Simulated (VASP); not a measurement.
Set up this calculation in VASP 6.6.1, as the native input.

```
Task                   : single point
Functional             : PBE
Potentials or basis    : VASP PAW PBE potentials, release 64 (Ca_sv)
Cutoff                 : 520 eV
k mesh                 : 12 × 12 × 12
Occupations            : fermi-dirac, width 0.0612256 eV
Spin                   : no spin polarisation
Dipole correction      : no
Further INCAR settings : ALGO = Normal; EDIFF = 1e-07; NBANDS = 11
```

The structure of Ca lies in POSCAR:

```
Ca
1.0
   -2.1477083533      2.1477083533      2.1477083533
    2.1477083533     -2.1477083533      2.1477083533
    2.1477083533      2.1477083533     -2.1477083533
Ca
1
Direct
    0.0000000000      0.0000000000      0.0000000000
```

This isn't the form of Ca at room conditions, which is fcc.

The input as run:

INCAR

```
SYSTEM = Ca
  PREC = Accurate
  ENCUT = 520
  EDIFF = 1E-7
  ISMEAR = -1
  SIGMA = 0.06122561905347299
  LREAL = .False.
  LASPH = .True.
  NELM = 60
  ALGO = Normal
  ISIF = 2
  LWAVE = .False.
  LCHARG = .False.
  GGA = PE
  NBANDS = 11
```

KPOINTS

```
regular mesh
0
Gamma
  12 12 12
  0 0 0
```

Potentials or basis: VASP PAW PBE potentials, release 64 (Ca_sv).

The run is started by

```bash
$ cat potpaw_PBE.64/Ca_sv/POTCAR > POTCAR
$ mpirun -np 1 vasp_std > vasp.out
```

Results of the run:

```
Pressure               : 1.1 GPa
Band gap on the k mesh : zero (bands 5 and 6 overlap by 0.38 eV)
```

Wall time 11 s on 1 thread of Intel(R) Xeon(R) 6975P-C (Granite Rapids) (shared host), peak memory 0.17 GiB.
